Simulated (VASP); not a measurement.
# Au (Fm-3m) in VASP: notebook

Au is run at these levels: PBE; tasks: single point.

All numbers are computed with VASP 6.6.1; they aren't measurements. Logs are shortened: lines on timing, memory, paths and dates and some standing lists are left out, and cuts for length are marked.

## Step 1: The cell of the first run

It takes space group Fm-3m (No. 225, cubic). The conventional cell has a = 4.184 Å, b = 4.184 Å, c = 4.184 Å, α = 90.00°, β = 90.00°, γ = 90.00°. Within 3.9 Å of Au (site symmetry m-3m) lie 12 Au at 2.96 Å.

## Step 2: Single point, PBE (volume scaled by 1.02)

Contents of INCAR:

```
SYSTEM = Au
  PREC = Accurate
  ENCUT = 520
  EDIFF = 1E-7
  ISMEAR = -1
  SIGMA = 0.03
  LREAL = .FALSE.
  LASPH = .TRUE.
  NELM = 60
  ALGO = Normal
  ISIF = 2
  LWAVE = .FALSE.
  LCHARG = .FALSE.
  GGA = PE
  NBANDS = 12
```

Contents of KPOINTS:

```
Automatic mesh
0
G
  14 14 14
  0 0 0
```

Contents of POSCAR:

```
Au
1.0
    0.0000000000      2.0920304415      2.0920304415
    2.0920304415      0.0000000000      2.0920304415
    2.0920304415      2.0920304415      0.0000000000
Au
1
Direct
    0.0000000000      0.0000000000      0.0000000000
```

Potentials or basis: VASP PAW PBE potentials, release 64 (Au).

Launch:

```sh
$ cat potpaw_PBE.64/Au/POTCAR > POTCAR
$ mpirun -np 1 vasp_std > vasp.out
```

OUTCAR:

```text
SYSTEM = Au
   PREC = Accurate
   ENCUT = 520
   EDIFF = 1E-7
   ISMEAR = -1
   LREAL = .FALSE.
   LASPH = .TRUE.
   NELM = 60
   ISIF = 2
   GGA = PE

 ion  position               nearest neighbor table
   1  0.000  0.000  0.000-

  LATTYP: Found a face centered cubic cell.
 ALAT       =     4.1840608830

  Lattice vectors:

 A1 = (   0.0000000000,   2.0920304415,   2.0920304415)
 A2 = (   2.0920304415,   0.0000000000,   2.0920304415)
 A3 = (   2.0920304415,   2.0920304415,   0.0000000000)

Analysis of symmetry for initial positions (statically):
=====================================================================
 Subroutine PRICEL returns:
 Original cell was already a primitive cell.

 Routine SETGRP: Setting up the symmetry group for a
 face centered cubic supercell.

 Subroutine GETGRP returns: Found 48 space group operations
 (whereof 48 operations were pure point group operations)
 out of a pool of 48 trial point group operations.

The static configuration has the point symmetry O_h .

Analysis of symmetry for dynamics (positions and initial velocities):
=====================================================================
 Subroutine PRICEL returns:
 Original cell was already a primitive cell.

 Routine SETGRP: Setting up the symmetry group for a
 face centered cubic supercell.

 Subroutine GETGRP returns: Found 48 space group operations
 (whereof 48 operations were pure point group operations)
 out of a pool of 48 trial point group operations.

The dynamic configuration has the point symmetry O_h .

 Subroutine INISYM returns: Found 48 space group operations
 (whereof 48 operations are pure point group operations),
 and found     1 'primitive' translations

----------------------------------------------------------------------------------------

                                     Primitive cell

  volume of cell :      18.3119

  direct lattice vectors                    reciprocal lattice vectors
     0.000000000  2.092030441  2.092030441    -0.239002258  0.239002258  0.239002258
     2.092030441  0.000000000  2.092030441     0.239002258 -0.239002258  0.239002258
     2.092030441  2.092030441  0.000000000     0.239002258  0.239002258 -0.239002258

  length of vectors
     2.958577823  2.958577823  2.958577823     0.413964055  0.413964055  0.413964055

  position of ions in fractional coordinates (direct lattice)
     0.000000000  0.000000000  0.000000000

  ion indices of the primitive-cell ions
   primitive index   ion index
[... 75 lines left out ...]
   EDIFFG = 0.1E-05   stopping-criterion for IOM
   NSW    =      0    number of steps for IOM
   IBRION =     -1    ionic relax: 0-MD 1-quasi-New 2-CG
   NFREE  =      0    steps in history (QN), initial steepest desc. (CG)
   ISIF   =      2    stress and relaxation
   ISYM   =      2    0-nonsym 1-usesym 2-fastsym
   POTIM  = 0.5000    time-step for ionic-motion
   TEBEG  =    0.0;   TEEND  =   0.0 temperature during run
   PSTRESS=    0.0 pullay stress
   NELECT =      11.0000    total number of electrons
   NUPDOWN=      -1.0000    fix difference up-down
   EMIN   =  10.00;   EMAX   =-10.00  energy-range for DOS
   EFERMI =   0.00;   METHOD = LEGACY
   ISMEAR =    -1;   SIGMA  =   0.03  broadening in eV -4-tet -1-fermi 0-gaus
   EFERMI_NEDOS =   21; number of points for ismear=-14 and -15
   IALGO  =     38    algorithm
   IMIX   =      4    mixing-type and parameters
     AMIX     =   0.40;   BMIX     =  1.00
     AMIX_MAG =   1.60;   BMIX_MAG =  1.00
  volume/ion in A,a.u.               =      18.31       123.57
  Fermi-wavevector in a.u.,A,eV,Ry     =   1.381320  2.610317 25.960539  1.908046
  Thomas-Fermi vector in A             =   2.506116
   LORBIT       =      0    0 simple, 1 ext, 2 COOP (PROOUT), +10 PAW based schemes
   GGA     = PE    functional components
   LHFCALC =     F    Hartree Fock is set to
   AEXX    =    0.0000 exact exchange contribution
   IVDW    =     0    specifies the selected vdW correction
   LEPSILON=     F    determine dielectric tensor
   LRPA    =     F    only Hartree local field effects (RPA)
 non-spin polarized calculation
  energy-cutoff  :      520.00
  volume of cell :       18.31
 maximum number of plane-waves:       531
 NGX is ok and might be reduce to    24
   NGX = 11   NGY = 11   NGZ = 11

 number of electron      11.0000000 magnetization

 Free energy of the ion-electron system (eV)
  ---------------------------------------------------
  ext. energy  EPLUGINS =         0.00000000
  ---------------------------------------------------
  free energy    TOTEN  =        -3.21523422 eV

  energy without entropy =       -3.21439807  energy(sigma->0) =       -3.21481615

 E-fermi :   8.2435     XC(G=0): -12.2904

 val. band max:        8.2037174423   @ k =   0.5000   0.0714   0.0000
 cond. band min:       8.2914543730   @ k =   0.5000   0.3571   0.1429
 fundamental gap:      0.0877369306
 Fermi energy:         8.2434535448

 k-point     1 :       0.0000    0.0000    0.0000
  band No.  band energies     occupation
      1      -0.7985      2.00000
      2       3.9940      2.00000
      3       3.9940      2.00000
      4       3.9940      2.00000
      5       5.3271      2.00000
      6       5.3271      2.00000
      7      22.9163      0.00000
      8      26.5018      0.00000
      9      26.5018      0.00000
     10      26.5018      0.00000
     11      31.1845      0.00000
     12      35.0816      0.00000
[... 331 lines left out ...]
 k-point    24 :       0.2857    0.1429    0.0000
  band No.  band energies     occupation
      1       1.2994      2.00000
      2       3.3670      2.00000
      3       4.2559      2.00000
      4       4.6090      2.00000
      5       5.3876      2.00000
      6       5.8291      2.00000
      7      19.8254      0.00000
      8      24.0404      0.00000
      9      24.1879      0.00000
     10      26.0091      0.00000
     11      28.5158      0.00000
     12      32.2261      0.00000

 [... further k-points ...]
[... 5 lines left out ...]
  --------------------------------------------------------------------------------------
  -------------------------------------------------------------------------------------
  Total       -0.3191929     -0.3191929     -0.3191929      0.0000000     -0.0000000      0.0000000
  in kB      -27.9273575    -27.9273575    -27.9273575      0.0000000     -0.0000000      0.0000000
  external PRESSURE =     -27.9273575 kB  Pullay stress =       0.0000000 kB

 VOLUME and BASIS-vectors are now :
 -----------------------------------------------------------------------------
  energy-cutoff  :      520.00
  volume of cell :       18.31
      direct lattice vectors                 reciprocal lattice vectors
     0.000000000  2.092030441  2.092030441    -0.239002258  0.239002258  0.239002258
     2.092030441  0.000000000  2.092030441     0.239002258 -0.239002258  0.239002258
     2.092030441  2.092030441  0.000000000     0.239002258  0.239002258 -0.239002258

 POSITION                                       TOTAL-FORCE (eV/Angst)
 -----------------------------------------------------------------------------------
      0.00000      0.00000      0.00000        -0.000000     -0.000000     -0.000000
 -----------------------------------------------------------------------------------
    total drift:                               -0.000000      0.000000     -0.000000

  FREE ENERGIE OF THE ION-ELECTRON SYSTEM (eV)
  ---------------------------------------------------
  free  energy   TOTEN  =        -3.2152342168 eV

  energy  without entropy=       -3.2143980742  energy(sigma->0) =       -3.21481615
```

stdout:

```text
POSCAR found type information on POSCAR Au
 POSCAR found :  1 types and       1 ions
 scaLAPACK will be used
 LDA part: xc-table for (Slater+PW92), standard interpolation
 POSCAR, INCAR and KPOINTS ok, starting setup
 FFT: planning ... GRIDC
 FFT: planning ... GRID_SOFT
 FFT: planning ... GRID
 WAVECAR not read
 entering main loop
```

It took 16 s on 1 thread of Intel Xeon 6975P-C, shared host; peak memory 0.16 GiB.

Results:

- Free energy: -3.2152 eV
- Pressure: -2.8 GPa

Caveat: spin-orbit coupling is left out, which moves the levels of the heavy elements.

## Step 3: Single point, PBE (volume scaled by 1.06)

Contents of INCAR:

```
SYSTEM = Au
PREC = Accurate ; ENCUT = 520
EDIFF = 1E-6 ; ISMEAR = -1
SIGMA = 0.03 ; LREAL = .FALSE.
LASPH = .TRUE. ; NELM = 80
ALGO = Normal ; ISIF = 2
LWAVE = .FALSE. ; LCHARG = .TRUE.
GGA = PE ; LELF = .TRUE.
LVHAR = .TRUE. ; NBANDS = 12
```

KPOINTS is that of step 2.

Contents of POSCAR:

```
Au
1.0
    0.0000000000      2.1190273603      2.1190273603
    2.1190273603      0.0000000000      2.1190273603
    2.1190273603      2.1190273603      0.0000000000
Au
1
Direct
    0.0000000000      0.0000000000      0.0000000000
```

Potentials or basis: VASP PAW PBE potentials, release 64 (Au).

Launch:

```sh
$ cat potpaw_PBE.64/Au/POTCAR > POTCAR
$ mpirun -np 1 vasp_std > vasp.out
```

OUTCAR:

```text
SYSTEM = Au
   PREC = Accurate
   ENCUT = 520
   EDIFF = 1E-6
   ISMEAR = -1
   LREAL = .FALSE.
   LASPH = .TRUE.
   NELM = 80
   ISIF = 2
   GGA = PE

 ion  position               nearest neighbor table
   1  0.000  0.000  0.000-

  LATTYP: Found a face centered cubic cell.
 ALAT       =     4.2380547206

  Lattice vectors:

 A1 = (   0.0000000000,   2.1190273603,   2.1190273603)
 A2 = (   2.1190273603,   0.0000000000,   2.1190273603)
 A3 = (   2.1190273603,   2.1190273603,   0.0000000000)

Analysis of symmetry for initial positions (statically):
=====================================================================
 Subroutine PRICEL returns:
 Original cell was already a primitive cell.

 Routine SETGRP: Setting up the symmetry group for a
 face centered cubic supercell.

 Subroutine GETGRP returns: Found 48 space group operations
 (whereof 48 operations were pure point group operations)
 out of a pool of 48 trial point group operations.

The static configuration has the point symmetry O_h .

Analysis of symmetry for dynamics (positions and initial velocities):
=====================================================================
 Subroutine PRICEL returns:
 Original cell was already a primitive cell.

 Routine SETGRP: Setting up the symmetry group for a
 face centered cubic supercell.

 Subroutine GETGRP returns: Found 48 space group operations
 (whereof 48 operations were pure point group operations)
 out of a pool of 48 trial point group operations.

The dynamic configuration has the point symmetry O_h .

 Subroutine INISYM returns: Found 48 space group operations
 (whereof 48 operations are pure point group operations),
 and found     1 'primitive' translations

----------------------------------------------------------------------------------------

                                     Primitive cell

  volume of cell :      19.0300

  direct lattice vectors                    reciprocal lattice vectors
     0.000000000  2.119027360  2.119027360    -0.235957312  0.235957312  0.235957312
     2.119027360  0.000000000  2.119027360     0.235957312 -0.235957312  0.235957312
     2.119027360  2.119027360  0.000000000     0.235957312  0.235957312 -0.235957312

  length of vectors
     2.996757232  2.996757232  2.996757232     0.408690053  0.408690053  0.408690053

  position of ions in fractional coordinates (direct lattice)
     0.000000000  0.000000000  0.000000000

  ion indices of the primitive-cell ions
   primitive index   ion index
                 1           1

----------------------------------------------------------------------------------------

 KPOINTS: Automatic mesh

Automatic generation of k-mesh.
 Grid dimensions read from file:
 generate k-points for:   14   14   14

 Generating k-lattice:

  Cartesian coordinates                     Fractional coordinates (reciprocal lattice)
    -0.016854094  0.016854094  0.016854094     0.071428571  0.000000000  0.000000000
     0.016854094 -0.016854094  0.016854094     0.000000000  0.071428571  0.000000000
     0.016854094  0.016854094 -0.016854094     0.000000000  0.000000000  0.071428571

  Length of vectors
     0.029192147  0.029192147  0.029192147

  Shift w.r.t. Gamma in fractional coordinates (k-lattice)
     0.000000000  0.000000000  0.000000000

 Subroutine IBZKPT returns following result:
 ===========================================

 Found    104 irreducible k-points:

 Following reciprocal coordinates:
            Coordinates               Weight
  0.000000  0.000000  0.000000      1.000000
  0.071429  0.000000  0.000000      8.000000
  0.142857  0.000000  0.000000      8.000000
  0.214286  0.000000  0.000000      8.000000
  0.285714  0.000000  0.000000      8.000000
  0.357143  0.000000  0.000000      8.000000
[... 16 lines left out ...]
  0.214286  0.142857  0.000000     24.000000
  0.285714  0.142857  0.000000     24.000000
 [... further k-points ...]
   k-points           NKPTS =    104   k-points in BZ     NKDIM =    104   number of bands    NBANDS=     12
   number of dos      NEDOS =    301   number of ions     NIONS =      1
   total plane-waves  NPLWV =  13824
   dimension x,y,z NGX =    24 NGY =   24 NGZ =   24
   dimension x,y,z NGXF=    48 NGYF=   48 NGZF=   48
   ions per type =               1
   NGX,Y,Z   is equivalent  to a cutoff of  13.31, 13.31, 13.31 a.u.
   NGXF,Y,Z  is equivalent  to a cutoff of  26.63, 26.63, 26.63 a.u.
 SYSTEM =  Au
   PREC   = accura    normal or accurate (medium, high low for compatibility)
   ISTART =      0    job   : 0-new  1-cont  2-samecut
   ICHARG =      2    charge: 1-file 2-atom 10-const
   ISPIN  =      1    spin polarized calculation?
   LNONCOLLINEAR =      F non collinear calculations
   LSORBIT =      F    spin-orbit coupling
   LASPH  =      T    aspherical Exc in radial PAW
   ENCUT  =  520.0 eV  38.22 Ry    6.18 a.u.   5.57  5.57  5.57*2*pi/ulx,y,z
   NELM   =     80;   NELMIN=  2; NELMDL= -5     # of ELM steps
   EDIFF  = 0.1E-05   stopping-criterion for ELM
   LREAL  =      F    real-space projection
   EDIFFG = 0.1E-04   stopping-criterion for IOM
   NSW    =      0    number of steps for IOM
   IBRION =     -1    ionic relax: 0-MD 1-quasi-New 2-CG
   NFREE  =      0    steps in history (QN), initial steepest desc. (CG)
   ISIF   =      2    stress and relaxation
   ISYM   =      2    0-nonsym 1-usesym 2-fastsym
   POTIM  = 0.5000    time-step for ionic-motion
   TEBEG  =    0.0;   TEEND  =   0.0 temperature during run
   PSTRESS=    0.0 pullay stress
   NELECT =      11.0000    total number of electrons
   NUPDOWN=      -1.0000    fix difference up-down
   EMIN   =  10.00;   EMAX   =-10.00  energy-range for DOS
   EFERMI =   0.00;   METHOD = LEGACY
   ISMEAR =    -1;   SIGMA  =   0.03  broadening in eV -4-tet -1-fermi 0-gaus
   EFERMI_NEDOS =   21; number of points for ismear=-14 and -15
   IALGO  =     38    algorithm
   IMIX   =      4    mixing-type and parameters
     AMIX     =   0.40;   BMIX     =  1.00
     AMIX_MAG =   1.60;   BMIX_MAG =  1.00
  volume/ion in A,a.u.               =      19.03       128.42
  Fermi-wavevector in a.u.,A,eV,Ry     =   1.363722  2.577061 25.303265  1.859738
  Thomas-Fermi vector in A             =   2.490100
   LORBIT       =      0    0 simple, 1 ext, 2 COOP (PROOUT), +10 PAW based schemes
   GGA     = PE    functional components
   LHFCALC =     F    Hartree Fock is set to
   AEXX    =    0.0000 exact exchange contribution
   IVDW    =     0    specifies the selected vdW correction
   LEPSILON=     F    determine dielectric tensor
   LRPA    =     F    only Hartree local field effects (RPA)
 non-spin polarized calculation
  energy-cutoff  :      520.00
  volume of cell :       19.03
 maximum number of plane-waves:       533
 NGX is ok and might be reduce to    24
   NGX = 11   NGY = 11   NGZ = 11

 number of electron      10.9999999 magnetization

 Free energy of the ion-electron system (eV)
  ---------------------------------------------------
  ext. energy  EPLUGINS =         0.00000000
  ---------------------------------------------------
  free energy    TOTEN  =        -3.19362699 eV

  energy without entropy =       -3.19244624  energy(sigma->0) =       -3.19303662

 E-fermi :   7.6899     XC(G=0): -12.0639

 val. band max:        7.6409141113   @ k =   0.4286   0.4286   0.0000
 cond. band min:       7.6917048874   @ k =   0.5000   0.3571   0.1429
 fundamental gap:      0.0507907761
 Fermi energy:         7.6898636829

 k-point     1 :       0.0000    0.0000    0.0000
  band No.  band energies     occupation
      1      -1.0037      2.00000
      2       3.5997      2.00000
      3       3.5997      2.00000
      4       3.5997      2.00000
      5       4.8442      2.00000
      6       4.8442      2.00000
      7      22.3561      0.00000
      8      25.7182      0.00000
      9      25.7182      0.00000
     10      25.7182      0.00000
     11      30.2917      0.00000
     12      33.8387      0.00000

 k-point     2 :       0.0714    0.0000    0.0000
  band No.  band energies     occupation
      1      -0.8428      2.00000
      2       3.5545      2.00000
      3       3.6506      2.00000
      4       3.6506      2.00000
      5       4.8234      2.00000
      6       4.8234      2.00000
      7      22.5022      0.00000
      8      24.6094      0.00000
      9      25.8694      0.00000
     10      25.8694      0.00000
     11      30.8589      0.00000
     12      32.5671      0.00000
[... 316 lines left out ...]
 k-point    24 :       0.2857    0.1429    0.0000
  band No.  band energies     occupation
      1       1.0304      2.00000
      2       3.0181      2.00000
      3       3.8492      2.00000
      4       4.1777      2.00000
      5       4.9119      2.00000
      6       5.3146      2.00000
      7      18.9793      0.00000
      8      23.1144      0.00000
      9      23.4704      0.00000
     10      25.0676      0.00000
     11      27.4935      0.00000
     12      31.3685      0.00000

 [... further k-points ...]
[... 5 lines left out ...]
  --------------------------------------------------------------------------------------
  -------------------------------------------------------------------------------------
  Total       -0.8151445     -0.8151445     -0.8151445     -0.0000000     -0.0000000      0.0000000
  in kB      -68.6286582    -68.6286582    -68.6286582     -0.0000000     -0.0000000      0.0000000
  external PRESSURE =     -68.6286582 kB  Pullay stress =       0.0000000 kB

 VOLUME and BASIS-vectors are now :
 -----------------------------------------------------------------------------
  energy-cutoff  :      520.00
  volume of cell :       19.03
      direct lattice vectors                 reciprocal lattice vectors
     0.000000000  2.119027360  2.119027360    -0.235957312  0.235957312  0.235957312
     2.119027360  0.000000000  2.119027360     0.235957312 -0.235957312  0.235957312
     2.119027360  2.119027360  0.000000000     0.235957312  0.235957312 -0.235957312

 POSITION                                       TOTAL-FORCE (eV/Angst)
 -----------------------------------------------------------------------------------
      0.00000      0.00000      0.00000         0.000000      0.000000      0.000000
 -----------------------------------------------------------------------------------
    total drift:                               -0.000000      0.000000     -0.000000

  FREE ENERGIE OF THE ION-ELECTRON SYSTEM (eV)
  ---------------------------------------------------
  free  energy   TOTEN  =        -3.1936269929 eV

  energy  without entropy=       -3.1924462388  energy(sigma->0) =       -3.19303662
```

Wall time 16 s (1 thread of Intel Xeon 6975P-C, shared host); peak memory 0.15 GiB.

What came out:

- Free energy: -3.1936 eV
- Pressure: -6.9 GPa

Caveat: spin-orbit coupling is left out, which moves the levels of the heavy elements.
